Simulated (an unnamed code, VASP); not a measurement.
SiO2 in VASP and in the unnamed code

Contents of POSCAR:

```
SiO2
1.0
   -2.8058995024      2.8087755226      2.3452081679
    2.8058995024     -2.8087755226      2.3452081679
    2.8058995024      2.8087755226     -2.3452081679
Si O
2 4
Direct
    0.2500000000      0.2500000000      0.0000000000
    0.7500000000      0.7500000000      0.0000000000
    0.1473070228      0.8524439467      0.9997509695
    0.6473070228      0.6475560533      0.2948630761
    0.3526929772      0.3524439467      0.7051369239
    0.8526929772      0.1475560533      0.0002490305
```

Contents of INCAR.step1:

```
SYSTEM = SiO2
PREC     = Accurate       ! precision mode
ENCUT    = 520            ! plane-wave cutoff, eV
EDIFF    = 1E-5           ! SCF threshold, eV
ISMEAR   = 0              ! smearing method
SIGMA    = 0.01           ! smearing width, eV
LREAL    = .FALSE.        ! projectors in reciprocal space
LASPH    = .TRUE.         ! aspherical terms in the spheres
NELM     = 120            ! most SCF steps
ALGO     = Normal         ! electronic algorithm
ISIF     = 2              ! what is computed and relaxed
LWAVE    = .TRUE.         ! write WAVECAR
GGA      = PE             ! functional
NBANDS   = 25             ! bands
GGA_COMPAT= .FALSE.
```

INCAR.step2

```
SYSTEM = SiO2
PREC     = Accurate       ! precision mode
ENCUT    = 520            ! plane-wave cutoff, eV
EDIFF    = 1E-6           ! SCF threshold, eV
ISMEAR   = 0              ! smearing method
SIGMA    = 0.01           ! smearing width, eV
LREAL    = .FALSE.        ! projectors in reciprocal space
LASPH    = .TRUE.         ! aspherical terms in the spheres
NELM     = 120            ! most SCF steps
ALGO     = Normal         ! electronic algorithm
ISIF     = 2              ! what is computed and relaxed
LWAVE    = .FALSE.        ! write WAVECAR
LCHARG   = .TRUE.         ! write CHGCAR
GGA      = PE             ! functional
LHFCALC  = .TRUE.         ! exact exchange
AEXX     = 0.25           ! exact-exchange fraction
PRECFOCK = Normal       
LELF     = .TRUE.         ! ELF
LVHAR    = .TRUE.       
ISTART   = 1            
NBANDS   = 25             ! bands
GGA_COMPAT= .FALSE.
```

Contents of KPOINTS:

```
regular mesh
0
G
  4 4 4
  0 0 0
```

Input for the unnamed code:

```yaml
crystal:
  lattice:
    - [-2.8058995024, 2.8087755226, 2.3452081679]
    - [2.8058995024, -2.8087755226, 2.3452081679]
    - [2.8058995024, 2.8087755226, -2.3452081679]
  atoms:
    - { symbol: Si, position: [0.25, 0.25, 0.0] }
    - { symbol: Si, position: [0.75, 0.75, 0.0] }
    - { symbol: O, position: [0.1473070228, 0.8524439467, 0.9997509695] }
    - { symbol: O, position: [0.6473070228, 0.6475560533, 0.2948630761] }
    - { symbol: O, position: [0.3526929772, 0.3524439467, 0.7051369239] }
    - { symbol: O, position: [0.8526929772, 0.1475560533, 0.0002490305] }
kpoints:
  mp_grid: { grid: [4, 4, 4] }
  band_path:
    path:
      - [0.0, 0.0, 0.0]
      - [0.5, -0.5, 0.5]
      - [0.4242885037, 0.4242885037, -0.4242885037]
      - [0.5757114963, -0.4242885037, 0.4242885037]
      - [0.0, 0.5, 0.0]
      - [0.25, 0.25, 0.25]
      - [0.5, 0.0, 0.0]
    npoints: 1
hamiltonian:
  xc: pbe0
scf:
  occupations: { method: fixed }
  n_extra_bands: 5
output:
  forces: true
  stress: true
  eigenvalues: true
  write_density: true
  write_potential: true
  elf: true
  volumetric_format: npy
```

Alike in both runs: task single point; functional PBE0; k mesh 4 × 4 × 4; no spin polarisation.

|  | VASP | unnamed code |
| --- | --- | --- |
| version | VASP 6.6.1 | unnamed code |
| potentials or method | VASP PAW PBE potentials, release 64 (Si, O) | plane waves, PAW |
| plane-wave cutoff (eV) | 520 | 420 |
| occupations | gaussian, width 0.01 eV | fixed |
| valence electrons in the cell | 32 | 32 |

```tsv
	VASP	unnamed code	unnamed code less VASP
gap on the k mesh at the Fermi level (eV)	7.60	7.59	-0.005
pressure (GPa)	0.8	0.5	-0.31
traceless stress, the component that is largest in VASP (GPa)	0.02	-0.58	-0.602
rms of the force components (eV/Å)	0.103	0.137	+0.0345
```

Atom by atom the forces differ by 0.035 eV/Å (rms over components). The unnamed code's warnings: stress exchange threshold loose, stress scf threshold loose.

The k mesh is coarse, so the values compare programs but aren't converged.
